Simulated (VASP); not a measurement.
Here is a VASP 6.6.1 calculation.

Contents of POSCAR:

```
NbSiO4
1.0
    0.0000000000      3.7991350000      0.0000000000
    6.3417430000     -1.8995670000      0.0000000000
    2.0368420000      0.0000000000     -6.3061870000
O Nb Si
8 2 2
Direct
    0.1134400000      0.2746800000      0.4853000000
    0.8387600000      0.7253200000      0.5147000000
    0.2531300000      0.5188600000      0.8539000000
    0.7342700000      0.4811400000      0.1461000000
    0.3711600000      0.7249200000      0.2010000000
    0.6462400000      0.2750800000      0.7990000000
    0.0801300000      0.1096600000      0.1391000000
    0.9704700000      0.8903400000      0.8609000000
    0.1031700000      0.2063400000      0.7694600000
    0.8968300000      0.7936600000      0.2305400000
    0.2047900000      0.3942200000      0.1864500000
    0.8105700000      0.6057800000      0.8135500000
```

Contents of INCAR.step1:

```
PREC = Accurate
ENCUT = 660
ISMEAR = -1
SIGMA = 0.0522
LREAL = F
LASPH = T
NELM = 120
NBANDS = 53
GGA = PE
ALGO = Normal
EDIFF = 1E-5
LWAVE = T
LCHARG = F
GGA_COMPAT = F
```

File INCAR.step2:

```
PREC = Accurate
ENCUT = 660
EDIFF = 1E-6
ISMEAR = -1
SIGMA = 0.0522
LREAL = F
LASPH = T
NELM = 120
ALGO = Normal
ISIF = 2
LWAVE = F
LCHARG = F
METAGGA = R2SCAN
LMIXTAU = T
NBANDS = 53
ISTART = 1
GGA_COMPAT = F
```

KPOINTS

```
regular mesh
0
Gamma
  5 5 3
```

Potentials or basis: VASP PAW PBE potentials, release 64 (O, Nb_sv, Si).

The run is started by

```sh
$ cat potpaw_PBE.64/O/POTCAR potpaw_PBE.64/Nb_sv/POTCAR potpaw_PBE.64/Si/POTCAR > POTCAR
$ cp INCAR.step1 INCAR
$ mpirun -np 1 vasp_std > vasp.out
$ cp INCAR.step2 INCAR
$ mpirun -np 1 vasp_std > vasp.out
```

(1) Estimate the pressure.

(2) Predict the band gap on the k mesh.

(3) Predict the largest force.

## Answers

(1) -7.8 GPa.

(2) zero (band 41 reaches 7.15 eV, above the bottom of band 42 at 6.98 eV).

(3) 3.758 eV/Å.

Caveat: the PAW data sets were made with another functional, which shifts forces and pressure a little.

The r2SCAN single point behind this (12 atoms in its input) took 15 min (wall time) on one MPI rank of Intel Xeon 6975P-C. The host was shared, so the time is rough.
